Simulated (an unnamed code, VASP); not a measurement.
## MgS in VASP and in the unnamed code

The input INCAR:

```
PREC = Accurate ; ENCUT = 600
EDIFF = 1E-6 ; ISMEAR = 0
SIGMA = 0.02 ; LREAL = F
LASPH = T ; NELM = 60
ALGO = Normal ; ISIF = 3
LWAVE = F ; LCHARG = F
GGA = PE ; IBRION = 2
NSW = 100 ; EDIFFG = -0.01
```

The input KPOINTS:

```
regular mesh
0
Gamma
  6 6 6
```

POSCAR

```
MgS
1.0
    5.4599350302      0.0000000000      0.0000000000
   -2.7299675151      4.7284424392      0.0000000000
    0.0000000000      0.0000000000      4.4485031645
Mg S
1 1
Direct
    0.0000000000      0.0000000000      0.0000000000
    0.0000000000      0.0000000000      0.5000000000
```

Input for the unnamed code:

```yaml
crystal:
  lattice:
    - [5.4599350302, 0.0, 0.0]
    - [-2.7299675151, 4.7284424392, 0.0]
    - [0.0, 0.0, 4.4485031645]
  atoms:
    - { symbol: Mg, position: [0.0, 0.0, 0.0] }
    - { symbol: S, position: [0.0, 0.0, 0.5] }
basis:
  ecutwfc: 420
kpoints:
  mp_grid: { grid: [6, 6, 6] }
hamiltonian:
  xc: pbe
scf:
  occupations: { method: gaussian, width: 0.02 }
output:
  forces: true
  stress: true
  eigenvalues: true
relax:
  adjacent_minimum: "off"
  f_tol: 0.01
  max_steps: 80
  cell: { stress_tol: 0.05 }
```

Alike in both runs: task relaxation of cell and atoms; functional PBE; k mesh 6 × 6 × 6; occupations gaussian, width 0.02 eV; no spin polarisation.

|  | VASP | unnamed code |
| --- | --- | --- |
| version | VASP 6.6.1 | unnamed code |
| potentials or method | VASP PAW PBE potentials, release 64 (Mg, S), cutoff 600 eV | scalar-relativistic, plane waves, PAW |
| valence electrons in the cell | 8 | 16 |

```csv
,VASP,unnamed code,unnamed code less VASP
"gap on the k mesh at the Fermi level, each at its own relaxed structure (eV)",2.45,2.45,+0.003
relaxed volume (Å³/atom),82.93,83.71,+0.784
relaxed cell length with the largest relative difference (Å),6.557,6.586,+0.0293
```

VASP's potentials hold 8 valence electrons a cell and the unnamed code's 16, so a difference there can come from the potentials and not from the codes.

Noted on VASP's run: the volume moved by over 15 %.

How long it took:

- unnamed code: 50 s of wall time on 1 thread of an Intel Xeon at 2.5 GHz (Skylake/Cascade Lake), started by `dft run input.yaml --threads 1 --pin off --max-ram 2560MiB --backend cpu --events-out ev --progress --plain --runs-dir out`.

Each run was timed once on a shared host, so it is rough. The unnamed code's time covers its whole relaxation, of 10 steps. The unnamed code was a development build.
